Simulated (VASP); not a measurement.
Cu, 1 atom in the cell. Symmetry: Fm-3m, No. 225, cubic system. Conventional cell: a = 3.550 Å, b = 3.550 Å, c = 3.550 Å, α = 90.00°, β = 90.00°, γ = 90.00°. Cu (site symmetry m-3m) has 12 Cu at 2.51 Å within 3.3 Å. 

```yaml
Program: VASP 6.6.1
Task: elastic constants
Functional: PBEsol
Potentials_or_basis: VASP PAW PBE potentials, release 64 (Cu)
Cutoff: 600 eV
k_mesh: 26 × 26 × 26
Occupations: fermi-dirac, width 0.05 eV
Spin: no spin polarisation
Dipole_correction: no
Ions_in_elastic_constants: relaxed
Further_INCAR_settings: ALGO = Normal; EDIFF = 1e-08; IBRION = 6; POTIM = 0.015; NSW = 1; ISIF = 3
```

Potentials or basis: VASP PAW PBE potentials, release 64 (Cu).

Run with:

```bash
$ cat potpaw_PBE.64/Cu/POTCAR > POTCAR
$ mpirun -np 1 vasp_std > vasp.out
```

Hardware: 1 thread of Intel Xeon 8259CL (shared host).

Question: Estimate the wall time of this run.

Answer: It took 74 min on 1 thread of Intel Xeon 8259CL (shared host), peak memory 1.1 GiB. Counts: scf iterations 139, k points 511.
